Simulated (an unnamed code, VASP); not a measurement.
## One calculation of Si2C3, two programs

```
Si C
1.0
     5.58224    0.00000    0.00000
     0.00000    5.58224    0.00000
     0.00000    0.00000    2.92129
Si C
4 6
Direct
  0.16686 0.66686 0.00000
  0.33314 0.16686 0.00000
  0.66686 0.83314 0.00000
  0.83314 0.33314 0.00000
  0.17726 0.32274 0.50000
  0.32274 0.82274 0.50000
  0.82274 0.67726 0.50000
  0.67726 0.17726 0.50000
  0.00000 0.00000 0.00000
  0.50000 0.50000 0.00000
```

Change from the starting cell: species swapped into the La3Si2 type (P4/mbm, No. 127).

Alike in both runs: functional PBE; k mesh 8 × 8 × 12; occupations gaussian, width 0.1 eV; no spin polarisation.

The unnamed code relaxed the structure, and its values are those at the end. VASP's run is a single point on that final structure, the one shown.

```csv
,VASP,unnamed code
version,VASP 6.6.1,unnamed code
potentials or method,"VASP PAW PBE potentials, release 64 (Si, C)","scalar-relativistic, plane waves, PAW"
plane-wave cutoff (eV),520,420
valence electrons in the cell,40,40
```

```csv
,VASP,unnamed code,unnamed code less VASP
gap on the k mesh at the Fermi level (eV),none,none,-
pressure (GPa),0.1,0.0,-0.11
rms of the force components (eV/Å),0.007,0.002,-0.0053
```

A gap of «none» marks a metal or a gap that the smearing closes.

Time and hardware:

- unnamed code: 197 s of wall time on 1 thread of an AMD EPYC (Zen 3), started by `dft run input.yaml --threads 1 --pin off --max-ram 2560MiB --backend cpu --events-out ev --progress --plain --runs-dir out`.

Each time is that of a single run on a host shared with other jobs, which can slow it. The unnamed code's time covers its whole relaxation, of 6 steps. The unnamed code was a development build. These times show the scale of the cost.
